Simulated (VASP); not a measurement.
# Ta4Ge3 (R-3m) in VASP: single point with PBE

Aim: the single point of Ta4Ge3 with PBE.

All numbers are computed with VASP 6.6.1; they aren't measurements. Logs are shortened: lines on timing, memory, paths and dates and some standing lists are left out, and cuts for length are marked.

## Step 1: The cell of the first run

The structure is trigonal, space group R-3m (No. 166). The conventional cell has a = 5.700 Å, b = 5.700 Å, c = 14.422 Å, α = 90.00°, β = 90.00°, γ = 120.00°. Within 3.6 Å of Ta (site symmetry 2/m) lie 4 Ge at 2.75 to 2.91 Å and 6 Ta at 2.85 Å. Ta (site symmetry -3m) has 2 Ge at 2.60 Å and 6 Ta at 2.85 Å within 3.4 Å. Ge (site symmetry -3m) has 6 Ta at 2.91 Å and 6 Ge at 3.30 Å within 3.8 Å. Within 3.4 Å of Ge (site symmetry 3m) lie 4 Ta at 2.60 to 2.75 Å and 6 Ge at 3.30 to 3.32 Å.

The cell was generated, and may not be a known phase.

## Step 2: Single point, PBE

Contents of INCAR:

```
ALGO = Normal ; EDIFF = 1E-6
ENCUT = 500 ; GGA = PE
GGA_COMPAT = F ; ISIF = 2
ISMEAR = 0 ; LASPH = T
LCHARG = F ; LREAL = F
LWAVE = F ; NBANDS = 52
NELM = 120 ; PREC = Accurate
SIGMA = 0.2
```

Contents of KPOINTS:

```
k-points
0
Gamma
  3 3 3
```

Contents of POSCAR:

```
Ta4Ge3
1.0
    2.8502458757      1.6455902236      4.8074903838
   -2.8502458757      1.6455902236      4.8074903838
    0.0000000000     -3.2911804472      4.8074903838
Ta Ge
4 3
Direct
    0.6559131358      0.1558961514      0.6559131358
    0.6559131358      0.6559131358      0.1558961514
    0.1558961514      0.6559131358      0.6559131358
    0.1559129950      0.1559129950      0.1559129950
    0.6559129421      0.6559129421      0.6559129421
    0.3363425035      0.3363425035      0.3363425035
   -0.0245212137     -0.0245212137     -0.0245212137
```

Potentials or basis: VASP PAW PBE potentials, release 64 (Ta_pv, Ge_d).

Command:

```bash
$ cat potpaw_PBE.64/Ta_pv/POTCAR potpaw_PBE.64/Ge_d/POTCAR > POTCAR
$ mpirun -np 1 vasp_std > vasp.out
```

OUTCAR:

```text
EDIFF = 1E-6
   ENCUT = 500
   GGA = PE
   ISIF = 2
   ISMEAR = 0
   LASPH = T
   LREAL = F
   NELM = 120
   PREC = Accurate

 ion  position               nearest neighbor table
   1  0.656  0.156  0.656-   6 2.75   7 2.75   3 2.85   2 2.85   4 2.85   4 2.85   3 2.85   2 2.85
                             5 2.91   5 2.91
   2  0.656  0.656  0.156-   6 2.75   7 2.75   1 2.85   3 2.85   4 2.85   4 2.85   3 2.85   1 2.85
                             5 2.91   5 2.91
   3  0.156  0.656  0.656-   6 2.75   7 2.75   1 2.85   2 2.85   4 2.85   4 2.85   1 2.85   2 2.85
                             5 2.91   5 2.91
   4  0.156  0.156  0.156-   6 2.60   7 2.60   2 2.85   2 2.85   1 2.85   3 2.85   1 2.85   3 2.85

   5  0.656  0.656  0.656-   1 2.91   3 2.91   2 2.91   1 2.91   3 2.91   2 2.91
   6  0.336  0.336  0.336-   4 2.60   3 2.75   1 2.75   2 2.75
   7  0.975  0.975  0.975-   4 2.60   3 2.75   1 2.75   2 2.75

  LATTYP: Found a trigonal (rhomboedric) cell.
 ALAT       =     5.8261335829
 COS(alpha) =     0.5213326871

  Lattice vectors:

 A1 = (   2.8502458757,   1.6455902236,   4.8074903838)
 A2 = (  -2.8502458757,   1.6455902236,   4.8074903838)
 A3 = (   0.0000000000,  -3.2911804472,   4.8074903838)

Analysis of symmetry for initial positions (statically):
=====================================================================
 Subroutine PRICEL returns:
 Original cell was already a primitive cell.

 Routine SETGRP: Setting up the symmetry group for a
 trigonal (rhombohedral) supercell.

 Subroutine GETGRP returns: Found  6 space group operations
 (whereof  6 operations were pure point group operations)
 out of a pool of 12 trial point group operations.

The static configuration has the point symmetry C_3v.

Analysis of symmetry for dynamics (positions and initial velocities):
=====================================================================
 Subroutine PRICEL returns:
 Original cell was already a primitive cell.

 Routine SETGRP: Setting up the symmetry group for a
 trigonal (rhombohedral) supercell.

 Subroutine GETGRP returns: Found  6 space group operations
 (whereof  6 operations were pure point group operations)
 out of a pool of 12 trial point group operations.

The dynamic configuration has the point symmetry C_3v.

 Subroutine INISYM returns: Found  6 space group operations
 (whereof  6 operations are pure point group operations),
 and found     1 'primitive' translations

[... 88 lines left out ...]
   NSW    =      0    number of steps for IOM
   IBRION =     -1    ionic relax: 0-MD 1-quasi-New 2-CG
   NFREE  =      0    steps in history (QN), initial steepest desc. (CG)
   ISIF   =      2    stress and relaxation
   ISYM   =      2    0-nonsym 1-usesym 2-fastsym
   POTIM  = 0.5000    time-step for ionic-motion
   TEBEG  =    0.0;   TEEND  =   0.0 temperature during run
   PSTRESS=    0.0 pullay stress
   NELECT =      86.0000    total number of electrons
   NUPDOWN=      -1.0000    fix difference up-down
   EMIN   =  10.00;   EMAX   =-10.00  energy-range for DOS
   EFERMI =   0.00;   METHOD = LEGACY
   ISMEAR =     0;   SIGMA  =   0.20  broadening in eV -4-tet -1-fermi 0-gaus
   EFERMI_NEDOS =   21; number of points for ismear=-14 and -15
   IALGO  =     38    algorithm
   IMIX   =      4    mixing-type and parameters
     AMIX     =   0.40;   BMIX     =  1.00
     AMIX_MAG =   1.60;   BMIX_MAG =  1.00
  volume/ion in A,a.u.               =      19.33       130.43
  Fermi-wavevector in a.u.,A,eV,Ry     =   1.407612  2.660002 26.958211  1.981373
  Thomas-Fermi vector in A             =   2.529854
   LORBIT       =      0    0 simple, 1 ext, 2 COOP (PROOUT), +10 PAW based schemes
   GGA     = PE    functional components
   LHFCALC =     F    Hartree Fock is set to
   AEXX    =    0.0000 exact exchange contribution
   IVDW    =     0    specifies the selected vdW correction
   LEPSILON=     F    determine dielectric tensor
   LRPA    =     F    only Hartree local field effects (RPA)
 non-spin polarized calculation
 Gauss-broadening in eV      SIGMA  =   0.20
  energy-cutoff  :      500.00
  volume of cell :      135.29
 maximum number of plane-waves:      3473
 NGX is ok and might be reduce to    42

 number of electron      85.9999995 magnetization

 Free energy of the ion-electron system (eV)
  ---------------------------------------------------
  ext. energy  EPLUGINS =         0.00000000
  ---------------------------------------------------
  free energy    TOTEN  =       -58.15174286 eV

  energy without entropy =      -58.00952152  energy(sigma->0) =      -58.08063219

 E-fermi :   5.7128     XC(G=0): -11.7161

 val. band max:        5.6459131790   @ k =   0.3333   0.0000  -0.0000
 cond. band min:       5.7827990810   @ k =  -0.3333   0.3333   0.0000
 fundamental gap:      0.1368859020
 Fermi energy:         5.7127990099

 k-point     1 :       0.0000    0.0000    0.0000
  band No.  band energies     occupation
      1     -29.0932      2.00000
      2     -29.0280      2.00000
      3     -29.0280      2.00000
      4     -28.7162      2.00000
      5     -28.5445      2.00000
      6     -28.5445      2.00000
[... 319 lines left out ...]
     51       8.3730      0.00000
     52       8.9065      0.00000

------------------------ aborting loop because EDIFF is reached ----------------------------------------

  FORCE on cell =-STRESS in cart. coord.  units (eV):
  Direction    XX          YY          ZZ          XY          YZ          ZX
  --------------------------------------------------------------------------------------
  -------------------------------------------------------------------------------------
  Total        0.0408811      0.0408811      0.1731194      0.0000000      0.0000000     -0.0000000
  in kB        0.4841269      0.4841269      2.0501353      0.0000000      0.0000000     -0.0000000
  external PRESSURE =       1.0061297 kB  Pullay stress =       0.0000000 kB

 VOLUME and BASIS-vectors are now :
 -----------------------------------------------------------------------------
  energy-cutoff  :      500.00
  volume of cell :      135.29
      direct lattice vectors                 reciprocal lattice vectors
     2.850245876  1.645590224  4.807490384     0.175423462  0.101280783  0.069336245
    -2.850245876  1.645590224  4.807490384    -0.175423462  0.101280783  0.069336245
     0.000000000 -3.291180447  4.807490384     0.000000000 -0.202561566  0.069336245

 POSITION                                       TOTAL-FORCE (eV/Angst)
 -----------------------------------------------------------------------------------
      1.42517     -0.82282      7.05606        -0.000680      0.000392      0.000240
      0.00000      1.64565      7.05606        -0.000000     -0.000785      0.000240
     -1.42517     -0.82282      7.05606         0.000680      0.000392      0.000240
      0.00000      0.00000      2.24865        -0.000000      0.000000     -0.000930
      0.00000      0.00000      9.45989        -0.000000      0.000000     -0.001502
      0.00000      0.00000      4.85089        -0.000000     -0.000000     -0.002686
      0.00000      0.00000     14.06881        -0.000000      0.000000      0.004396
 -----------------------------------------------------------------------------------
    total drift:                               -0.000000     -0.000001      0.000877

  FREE ENERGIE OF THE ION-ELECTRON SYSTEM (eV)
  ---------------------------------------------------
  free  energy   TOTEN  =       -58.1517428618 eV

  energy  without entropy=      -58.0095215205  energy(sigma->0) =      -58.08063219
```

stdout:

```text
POSCAR found type information on POSCAR TaGe
 POSCAR found :  2 types and       7 ions
 scaLAPACK will be used
 LDA part: xc-table for (Slater+PW92), standard interpolation
 POSCAR, INCAR and KPOINTS ok, starting setup
 FFT: planning ... GRIDC
 FFT: planning ... GRID_SOFT
 FFT: planning ... GRID
 WAVECAR not read
 entering main loop
```

It took 39 s on 1 thread of Intel Xeon 8481C, shared host; peak memory 0.26 GiB.

Results:

```yaml
Free_energy: -58.1517 eV
Pressure: 0.1 GPa
Largest_force: 0.004 eV/Å
Band_gap_on_the_k_mesh: zero (bands 43 and 44 overlap by 0.36 eV)
```

Forces in eV/Å, atoms in the order of the input:
```
Ta  -0.001  0.000  0.000
Ta   0.000 -0.001  0.000
Ta   0.001  0.000  0.000
Ta   0.000  0.000 -0.001
Ge   0.000  0.000 -0.002
Ge   0.000  0.000 -0.003
Ge   0.000  0.000  0.004
```

Levels at points of the mesh, in eV from the Fermi level:
```csv
k point,band 41,band 42,band 43,band 44,band 45,band 46
"(0.00, 0.00, 0.00)",-0.67,-0.34,-0.34,0.83,0.83,2.31
```

Caveat: the k points lie up to 0.45 Å⁻¹ apart; spin-orbit coupling is left out, which moves the levels of the heavy elements.

The gap in the log of VASP goes by the Fermi energy; the results here count the filled bands.